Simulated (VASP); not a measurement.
# AcTe (Pm-3m) in VASP: a series of runs

Runs on AcTe. Level: PBEsol. Tasks: single point.

Program: VASP 6.6.1. These are calculated values, not measurements. Logs are shortened: lines on timing, memory, paths and dates and some standing lists are left out, and cuts for length are marked.

### 1 The cell of the first run

Symmetry: Pm-3m, No. 221, cubic system. Conventional cell: a = 4.253 Å, b = 4.253 Å, c = 4.253 Å, α = 90.00°, β = 90.00°, γ = 90.00°. Within 4.8 Å of Ac (site symmetry m-3m) lie 8 Te at 3.68 Å and 6 Ac at 4.25 Å. Within 4.8 Å of Te (site symmetry m-3m) lie 8 Ac at 3.68 Å and 6 Te at 4.25 Å.

### 2 Single point, PBEsol

Contents of INCAR:

```
PREC = Accurate
ENCUT = 520
EDIFF = 1E-7
ISMEAR = 0
SIGMA = 0.05
LREAL = False
LASPH = True
NELM = 100
ALGO = Fast
ISIF = 2
LWAVE = False
LCHARG = False
GGA = PS
NBANDS = 16
```

Contents of KPOINTS:

```
Automatic mesh
0
Gamma
  4 4 4
```

Contents of POSCAR:

```
AcTe
1.0
    4.2526594474      0.0000000000      0.0000000000
    0.0000000000      4.2526594474      0.0000000000
    0.0000000000      0.0000000000      4.2526594474
Ac Te
1 1
Direct
    0.0000000000      0.0000000000      0.0000000000
    0.5000000000      0.5000000000      0.5000000000
```

Potentials or basis: VASP PAW PBE potentials, release 64 (Ac, Te).

On the command line:

```console
$ cat potpaw_PBE.64/Ac/POTCAR potpaw_PBE.64/Te/POTCAR > POTCAR
$ mpirun -np 1 vasp_std > vasp.out
```

OUTCAR:

```text
PREC = Accurate
   ENCUT = 520
   EDIFF = 1E-7
   ISMEAR = 0
   LREAL = False
   LASPH = True
   NELM = 100
   ISIF = 2
   GGA = PS

 ion  position               nearest neighbor table
   1  0.000  0.000  0.000-   2 3.68   2 3.68   2 3.68   2 3.68   2 3.68   2 3.68   2 3.68   2 3.68

   2  0.500  0.500  0.500-   1 3.68   1 3.68   1 3.68   1 3.68   1 3.68   1 3.68   1 3.68   1 3.68

  LATTYP: Found a simple cubic cell.
 ALAT       =     4.2526594474

  Lattice vectors:

 A1 = (   4.2526594474,   0.0000000000,   0.0000000000)
 A2 = (   0.0000000000,   4.2526594474,   0.0000000000)
 A3 = (   0.0000000000,   0.0000000000,   4.2526594474)

Analysis of symmetry for initial positions (statically):
=====================================================================
 Subroutine PRICEL returns:
 Original cell was already a primitive cell.

 Routine SETGRP: Setting up the symmetry group for a
 simple cubic supercell.

 Subroutine GETGRP returns: Found 48 space group operations
 (whereof 48 operations were pure point group operations)
 out of a pool of 48 trial point group operations.

The static configuration has the point symmetry O_h .

Analysis of symmetry for dynamics (positions and initial velocities):
=====================================================================
 Subroutine PRICEL returns:
 Original cell was already a primitive cell.

 Routine SETGRP: Setting up the symmetry group for a
 simple cubic supercell.

 Subroutine GETGRP returns: Found 48 space group operations
 (whereof 48 operations were pure point group operations)
 out of a pool of 48 trial point group operations.

The dynamic configuration has the point symmetry O_h .

 Subroutine INISYM returns: Found 48 space group operations
 (whereof 48 operations are pure point group operations),
 and found     1 'primitive' translations

----------------------------------------------------------------------------------------

                                     Primitive cell

  volume of cell :      76.9098

  direct lattice vectors                    reciprocal lattice vectors
     4.252659447  0.000000000  0.000000000     0.235146974  0.000000000  0.000000000
     0.000000000  4.252659447  0.000000000     0.000000000  0.235146974  0.000000000
     0.000000000  0.000000000  4.252659447     0.000000000  0.000000000  0.235146974

  length of vectors
     4.252659447  4.252659447  4.252659447     0.235146974  0.235146974  0.235146974

  position of ions in fractional coordinates (direct lattice)
     0.000000000  0.000000000  0.000000000
     0.500000000  0.500000000  0.500000000

  ion indices of the primitive-cell ions
   primitive index   ion index
                 1           1
                 2           2

----------------------------------------------------------------------------------------

 KPOINTS: Automatic mesh

Automatic generation of k-mesh.
 Grid dimensions read from file:
 generate k-points for:    4    4    4

 Generating k-lattice:

  Cartesian coordinates                     Fractional coordinates (reciprocal lattice)
     0.058786743  0.000000000  0.000000000     0.250000000  0.000000000  0.000000000
     0.000000000  0.058786743  0.000000000     0.000000000  0.250000000  0.000000000
     0.000000000  0.000000000  0.058786743     0.000000000  0.000000000  0.250000000

  Length of vectors
     0.058786743  0.058786743  0.058786743

  Shift w.r.t. Gamma in fractional coordinates (k-lattice)
     0.000000000  0.000000000  0.000000000

 Subroutine IBZKPT returns following result:
 ===========================================

 Found     10 irreducible k-points:

 Following reciprocal coordinates:
            Coordinates               Weight
  0.000000  0.000000  0.000000      1.000000
  0.250000  0.000000  0.000000      6.000000
  0.500000  0.000000  0.000000      3.000000
  0.250000  0.250000  0.000000     12.000000
  0.500000  0.250000  0.000000     12.000000
  0.500000  0.500000  0.000000      3.000000
  0.250000  0.250000  0.250000      8.000000
  0.500000  0.250000  0.250000     12.000000
  0.500000  0.500000  0.250000      6.000000
  0.500000  0.500000  0.500000      1.000000
   k-points           NKPTS =     10   k-points in BZ     NKDIM =     10   number of bands    NBANDS=     16
   number of dos      NEDOS =    301   number of ions     NIONS =      2
   total plane-waves  NPLWV =  32768
   dimension x,y,z NGX =    32 NGY =   32 NGZ =   32
   dimension x,y,z NGXF=    64 NGYF=   64 NGZF=   64
   ions per type =               1   1
   NGX,Y,Z   is equivalent  to a cutoff of  12.51, 12.51, 12.51 a.u.
   NGXF,Y,Z  is equivalent  to a cutoff of  25.02, 25.02, 25.02 a.u.
 SYSTEM =  unknown system
   PREC   = accura    normal or accurate (medium, high low for compatibility)
   ISTART =      0    job   : 0-new  1-cont  2-samecut
   ICHARG =      2    charge: 1-file 2-atom 10-const
   ISPIN  =      1    spin polarized calculation?
   LNONCOLLINEAR =      F non collinear calculations
   LSORBIT =      F    spin-orbit coupling
   LASPH  =      T    aspherical Exc in radial PAW
   ENCUT  =  520.0 eV  38.22 Ry    6.18 a.u.   7.91  7.91  7.91*2*pi/ulx,y,z
   NELM   =    100;   NELMIN=  2; NELMDL= -5     # of ELM steps
   EDIFF  = 0.1E-06   stopping-criterion for ELM
   LREAL  =      F    real-space projection
   EDIFFG = 0.1E-05   stopping-criterion for IOM
   NSW    =      0    number of steps for IOM
   IBRION =     -1    ionic relax: 0-MD 1-quasi-New 2-CG
   NFREE  =      0    steps in history (QN), initial steepest desc. (CG)
   ISIF   =      2    stress and relaxation
   ISYM   =      2    0-nonsym 1-usesym 2-fastsym
   POTIM  = 0.5000    time-step for ionic-motion
   TEBEG  =    0.0;   TEEND  =   0.0 temperature during run
   PSTRESS=    0.0 pullay stress
   NELECT =      17.0000    total number of electrons
   NUPDOWN=      -1.0000    fix difference up-down
   EMIN   =  10.00;   EMAX   =-10.00  energy-range for DOS
   EFERMI =   0.00;   METHOD = LEGACY
   ISMEAR =     0;   SIGMA  =   0.05  broadening in eV -4-tet -1-fermi 0-gaus
   EFERMI_NEDOS =   21; number of points for ismear=-14 and -15
   IALGO  =     68    algorithm
   IMIX   =      4    mixing-type and parameters
     AMIX     =   0.40;   BMIX     =  1.00
     AMIX_MAG =   1.60;   BMIX_MAG =  1.00
  volume/ion in A,a.u.               =      38.45       259.51
  Fermi-wavevector in a.u.,A,eV,Ry     =   0.989837  1.870521 13.330690  0.979778
  Thomas-Fermi vector in A             =   2.121465
   LORBIT       =      0    0 simple, 1 ext, 2 COOP (PROOUT), +10 PAW based schemes
   GGA     = PS    functional components
   LHFCALC =     F    Hartree Fock is set to
   AEXX    =    0.0000 exact exchange contribution
   IVDW    =     0    specifies the selected vdW correction
   LEPSILON=     F    determine dielectric tensor
   LRPA    =     F    only Hartree local field effects (RPA)
 non-spin polarized calculation
 RMM-DIIS sequential band-by-band and
 Gauss-broadening in eV      SIGMA  =   0.05
  energy-cutoff  :      520.00
  volume of cell :       76.91
 maximum number of plane-waves:      2103
 NGX is ok and might be reduce to    32
   NGX = 15   NGY = 15   NGZ = 15

 number of electron      17.0000001 magnetization

 Free energy of the ion-electron system (eV)
  ---------------------------------------------------
  ext. energy  EPLUGINS =         0.00000000
  ---------------------------------------------------
  free energy    TOTEN  =       -10.55379762 eV

  energy without entropy =      -10.54857575  energy(sigma->0) =      -10.55118669

 E-fermi :   6.7143     XC(G=0):  -9.5102

 val. band max:        6.6120701321   @ k =   0.0000   0.0000   0.0000
 cond. band min:       6.7216383245   @ k =   0.2500   0.2500   0.0000
 fundamental gap:      0.1095681923
 Fermi energy:         6.7142908736

 k-point     1 :       0.0000    0.0000    0.0000
  band No.  band energies     occupation
      1     -29.5693      2.00000
      2      -9.0737      2.00000
      3      -9.0737      2.00000
      4      -9.0737      2.00000
      5      -5.1223      2.00000
      6       4.9140      2.00000
      7       4.9140      2.00000
      8       4.9140      2.00000
      9       5.7152      2.00000
     10       5.7152      2.00000
     11       6.6121      1.99616
     12       9.8907      0.00000
     13       9.8907      0.00000
     14       9.8908      0.00000
     15      10.5387      0.00000
     16      10.5387      0.00000

 k-point     2 :       0.2500    0.0000    0.0000
  band No.  band energies     occupation
      1     -29.5625      2.00000
      2      -9.3485      2.00000
      3      -9.0490      2.00000
      4      -9.0490      2.00000
      5      -4.7405      2.00000
      6       2.7530      2.00000
      7       4.6635      2.00000
      8       4.6635      2.00000
      9       6.0220      2.00000
     10       7.1854      0.00000
     11       8.8014      0.00000
     12       9.7062      0.00000
     13       9.7623      0.00000
     14       9.7623      0.00000
     15      10.0625      0.00000
     16      11.0784      0.00000

 k-point     3 :       0.5000    0.0000    0.0000
  band No.  band energies     occupation
      1     -29.5558      2.00000
      2      -9.5918      2.00000
      3      -9.0240      2.00000
      4      -9.0240      2.00000
      5      -4.3383      2.00000
      6       1.5771      2.00000
      7       4.4180      2.00000
      8       4.4180      2.00000
      9       6.4704      2.00000
     10       8.8096      0.00000
     11       9.6737      0.00000
     12      10.1246      0.00000
     13      10.2739      0.00000
     14      10.2740      0.00000
     15      10.3398      0.00000
     16      10.9158      0.00000

 k-point     4 :       0.2500    0.2500    0.0000
  band No.  band energies     occupation
      1     -29.5559      2.00000
      2      -9.3270      2.00000
      3      -9.2621      2.00000
      4      -9.0272      2.00000
      5      -4.5699      2.00000
      6       2.7550      2.00000
      7       3.7608      2.00000
      8       4.7205      2.00000
      9       6.7216      0.83537
     10       7.7923      0.00000
     11       8.0752      0.00000
     12       8.7012      0.00000
     13      10.2450      0.00000
     14      10.3403      0.00000
     15      10.6078      0.00000
     16      10.6584      0.00000

 k-point     5 :       0.5000    0.2500    0.0000
  band No.  band energies     occupation
      1     -29.5492      2.00000
      2      -9.5184      2.00000
      3      -9.2400      2.00000
      4      -9.0052      2.00000
      5      -4.4107      2.00000
      6       2.2865      2.00000
      7       3.7435      2.00000
      8       4.7478      2.00000
      9       6.6035      1.99828
     10       8.4790      0.00000
     11       8.7420      0.00000
     12       8.8333      0.00000
     13       9.1711      0.00000
     14      10.0330      0.00000
     15      10.3073      0.00000
     16      11.0578      0.00000

 k-point     6 :       0.5000    0.5000    0.0000
  band No.  band energies     occupation
      1     -29.5426      2.00000
      2      -9.4415      2.00000
      3      -9.4415      2.00000
      4      -8.9862      2.00000
      5      -4.4918      2.00000
      6       3.2964      2.00000
      7       3.2964      2.00000
      8       5.2161      2.00000
      9       5.5706      2.00000
     10       7.6701      0.00000
     11       8.0812      0.00000
     12       8.0812      0.00000
     13      10.1646      0.00000
     14      10.1646      0.00000
     15      11.1647      0.00000
     16      11.1658      0.00000

 k-point     7 :       0.2500    0.2500    0.2500
  band No.  band energies     occupation
      1     -29.5493      2.00000
      2      -9.2972      2.00000
      3      -9.2311      2.00000
      4      -9.2311      2.00000
      5      -4.4640      2.00000
      6       3.3221      2.00000
      7       3.4436      2.00000
      8       3.4436      2.00000
      9       7.6348      0.00000
     10       7.6348      0.00000
     11       8.3646      0.00000
     12       9.3130      0.00000
     13       9.7385      0.00000
     14       9.7385      0.00000
     15      10.9711      0.00000
     16      11.1518      0.00000

 k-point     8 :       0.5000    0.2500    0.2500
  band No.  band energies     occupation
      1     -29.5427      2.00000
      2      -9.4623      2.00000
      3      -9.2226      2.00000
      4      -9.1996      2.00000
      5      -4.3617      2.00000
      6       2.5861      2.00000
      7       3.1418      2.00000
      8       4.0986      2.00000
      9       7.1948      0.00000
     10       7.6036      0.00000
     11       8.2145      0.00000
     12      10.1833      0.00000
     13      10.6004      0.00000
     14      10.6780      0.00000
     15      10.8541      0.00000
     16      11.1029      0.00000

 k-point     9 :       0.5000    0.5000    0.2500
  band No.  band energies     occupation
      1     -29.5363      2.00000
      2      -9.4044      2.00000
      3      -9.4044      2.00000
      4      -9.1820      2.00000
      5      -4.3140      2.00000
      6       2.7717      2.00000
      7       2.7717      2.00000
      8       3.4048      2.00000
      9       6.9792      0.00000
     10       8.8163      0.00000
     11       8.8163      0.00000
     12       9.9006      0.00000
     13      10.5705      0.00000
     14      10.5705      0.00000
     15      11.2676      0.00000
     16      11.2737      0.00000

 k-point    10 :       0.5000    0.5000    0.5000
  band No.  band energies     occupation
      1     -29.5299      2.00000
      2      -9.3666      2.00000
      3      -9.3666      2.00000
      4      -9.3666      2.00000
      5      -4.1115      2.00000
      6       2.3407      2.00000
      7       2.3407      2.00000
      8       2.3407      2.00000
      9       9.5659      0.00000
     10       9.5659      0.00000
     11       9.5659      0.00000
     12      11.2502      0.00000
     13      11.4086      0.00000
     14      11.4185      0.00000
     15      11.4456      0.00000
     16      11.5193      0.00000

------------------------ aborting loop because EDIFF is reached ----------------------------------------

  FORCE on cell =-STRESS in cart. coord.  units (eV):
  Direction    XX          YY          ZZ          XY          YZ          ZX
  --------------------------------------------------------------------------------------
  -------------------------------------------------------------------------------------
  Total       -3.3487429     -3.3487429     -3.3487429      0.0000000     -0.0000000      0.0000000
  in kB      -69.7606579    -69.7606579    -69.7606579      0.0000000     -0.0000000      0.0000000
  external PRESSURE =     -69.7606579 kB  Pullay stress =       0.0000000 kB

 VOLUME and BASIS-vectors are now :
 -----------------------------------------------------------------------------
  energy-cutoff  :      520.00
  volume of cell :       76.91
      direct lattice vectors                 reciprocal lattice vectors
     4.252659447  0.000000000  0.000000000     0.235146974  0.000000000  0.000000000
     0.000000000  4.252659447  0.000000000     0.000000000  0.235146974  0.000000000
     0.000000000  0.000000000  4.252659447     0.000000000  0.000000000  0.235146974

 POSITION                                       TOTAL-FORCE (eV/Angst)
 -----------------------------------------------------------------------------------
      0.00000      0.00000      0.00000         0.000000      0.000000      0.000000
      2.12633      2.12633      2.12633         0.000000      0.000000      0.000000
 -----------------------------------------------------------------------------------
    total drift:                                0.000000      0.000000     -0.000000

  FREE ENERGIE OF THE ION-ELECTRON SYSTEM (eV)
  ---------------------------------------------------
  free  energy   TOTEN  =       -10.5537976187 eV

  energy  without entropy=      -10.5485757533  energy(sigma->0) =      -10.55118669
```

It took 17 s on 1 thread of Intel Xeon Platinum 8488C (Sapphire Rapids), shared host; peak memory 0.18 GiB.

Results:

| Quantity | Value |
| --- | --- |
| Free energy | -10.5538 eV |
| Pressure | -7.0 GPa |
| Band gap on the k mesh | zero (an odd number of electrons rules out a gap without spin polarisation) |

Levels at points of the mesh, in eV from the Fermi level:
```
           k point  band 6  band 7  band 8  band 9  band 10  band 11
(0.00, 0.00, 0.00)   -1.80   -1.80   -1.80   -1.00    -1.00    -0.10
(0.50, 0.00, 0.00)   -5.14   -2.30   -2.30   -0.24     2.10     2.96
(0.50, 0.50, 0.00)   -3.42   -3.42   -1.50   -1.14     0.96     1.37
(0.50, 0.50, 0.50)   -4.37   -4.37   -4.37    2.85     2.85     2.85
```

Caveat: the k points lie up to 0.37 Å⁻¹ apart, too coarse for converged energies and pressures of a metal; the PAW data sets were made with another functional, which shifts forces and pressure a little; spin-orbit coupling is left out, which moves the levels of the heavy elements; an odd number of electrons without spin polarisation forces a metal; a magnetic or distorted state may lie lower.

(Continued in part 2 of 2.)

The gap in the log of VASP goes by the Fermi energy; the results here count the filled bands.